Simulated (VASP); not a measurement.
A run of VASP 6.6.1 is set up as follows.

Contents of INCAR:

```
SYSTEM = Zr2Si5
  ALGO = Normal
  DIPOL = 0.5 0.5 0.500
  EDIFF = 1E-6
  ENCUT = 520
  GGA = PE
  IDIPOL = 3
  ISIF = 2
  ISMEAR = 0
  LASPH = .TRUE.
  LCHARG = .FALSE.
  LDIPOL = .TRUE.
  LREAL = .FALSE.
  LWAVE = .FALSE.
  NBANDS = 57
  NELM = 80
  PREC = Accurate
  SIGMA = 0.1
```

KPOINTS

```
k-points
0
G
  9 9 1
  0 0 0
```

The input POSCAR:

```
Zr2Si5
1.0
    3.6790720029      0.0000000000      0.0000000000
    0.0000000000      3.7051806738      0.0000000000
    0.0000000000      0.0000000000     29.7972630146
Si Zr
10 4
Direct
    0.2500000000      0.5000000000      0.2517009699
    0.7500000000      0.0000000000      0.2520109569
    0.2500000000      0.0000000000      0.3495751122
    0.7500000000      0.0000000000      0.4022808512
    0.2500000000      0.0000000000      0.4998450065
    0.7500000000      0.5000000000      0.5001549935
    0.2500000000      0.5000000000      0.5977191488
    0.7500000000      0.5000000000      0.6504248878
    0.2500000000      0.5000000000      0.7479890431
    0.7500000000      0.0000000000      0.7482990301
    0.7500000000      0.5000000000      0.3236522409
    0.2500000000      0.5000000000      0.4282037225
    0.7500000000      0.0000000000      0.5717962775
    0.2500000000      0.0000000000      0.6763477591
```

Potentials or basis: VASP PAW PBE potentials, release 64 (Si, Zr_sv).

Run with:

```sh
$ cat potpaw_PBE.64/Si/POTCAR potpaw_PBE.64/Zr_sv/POTCAR > POTCAR
$ mpirun -np 1 vasp_std > vasp.out
```

(1) Estimate the band gap on the k mesh.

(2) What does it give for the largest force?

## Answers

(1) zero (bands 44 and 45 overlap by 1.01 eV).

(2) 0.741 eV/Å.

The PBE single point behind this (14 atoms in its input) needed 12 min of wall time on one MPI rank of Intel Xeon 6975P-C (Granite Rapids). The host was shared with other jobs, which can slow a run.
